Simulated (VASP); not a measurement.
Wanted: the native input for a VASP 6.6.1 run.

* Task: single point
* Functional: PBE
* Potentials or basis: VASP PAW PBE potentials, release 64 (P, Al, Sb)
* Cutoff: 520 eV
* k mesh: 6 × 6 × 2
* Occupations: fermi-dirac, width 0.02 eV
* Spin: non-collinear spin, zero start, spin-orbit coupling
* Starting moments: [[0.0, 0.0, 0.0], [0.0, 0.0, 0.0], [0.0, 0.0, 0.0], [0.0, 0.0, 0.0], [0.0, 0.0, 0.0], [0.0, 0.0, 0.0], [0.0, 0.0, 0.0], [0.0, 0.0, 0.0]] μB
* Dipole correction: no
* Further INCAR settings: ALGO = Normal; EDIFF = 1e-06; NBANDS = 50

The structure of Al4SbP3 lies in POSCAR:

```
Al4SbP3
1.0
    3.9969990129      0.0000000000      0.0000000000
    0.0000000000      3.9969990129      0.0000000000
    0.0000000000      0.0000000000     11.2827857269
P Al Sb
3 4 1
Direct
    0.0000000000      0.0000000000      0.2350240479
    0.5000000000      0.5000000000      0.0000000000
    0.0000000000      0.0000000000      0.7649759521
    0.0000000000      0.5000000000      0.1173674909
    0.5000000000      0.0000000000      0.8826325091
    0.0000000000      0.5000000000      0.6470439388
    0.5000000000      0.0000000000      0.3529560612
    0.5000000000      0.5000000000      0.5000000000
```

The input as run:

INCAR

```
SYSTEM = Al4SbP3
PREC     = Accurate       ! precision mode
ENCUT    = 520            ! plane-wave cutoff, eV
EDIFF    = 1E-6           ! SCF threshold, eV
ISMEAR   = -1             ! smearing method
SIGMA    = 0.02           ! smearing width, eV
LREAL    = .False.        ! projectors in reciprocal space
LASPH    = .True.         ! aspherical terms in the spheres
NELM     = 150            ! most SCF steps
ALGO     = Normal         ! electronic algorithm
ISIF     = 2              ! what is computed and relaxed
LWAVE    = .False.        ! write WAVECAR
LCHARG   = .False.        ! write CHGCAR
MAGMOM   = 0 0 0 0 0 0 0 0 0 0 0 0 0 0 0 0 0 0 0 0 0 0 0 0 ! initial moments
LORBIT   = 11             ! projections on sites
LSORBIT  = .True.         ! spin-orbit coupling
GGA_COMPAT= .False.      
LORBMOM  = .True.       
GGA      = PE             ! functional
NBANDS   = 50             ! bands
```

KPOINTS

```
regular mesh
0
Gamma
  6 6 2
  0 0 0
```

Potentials or basis: VASP PAW PBE potentials, release 64 (P, Al, Sb).

Command:

```sh
$ cat potpaw_PBE.64/P/POTCAR potpaw_PBE.64/Al/POTCAR potpaw_PBE.64/Sb/POTCAR > POTCAR
$ mpirun -np 1 vasp_ncl > vasp.out
```

Results of the run:

```json
{
  "Pressure": "1.3 GPa",
  "Largest force": "0.108 eV/Å",
  "Net moment": "0.00 μB per cell",
  "Valence electrons inside the program's atomic spheres": "P 2.57, 2.58 (each value once); Al 0.76, 0.78 (each value once); Sb 2.62"
}
```

It took 3.5 min on 1 thread of AMD EPYC 9R45 96-Core Processor (Zen 5) (shared host), peak memory 0.66 GiB.
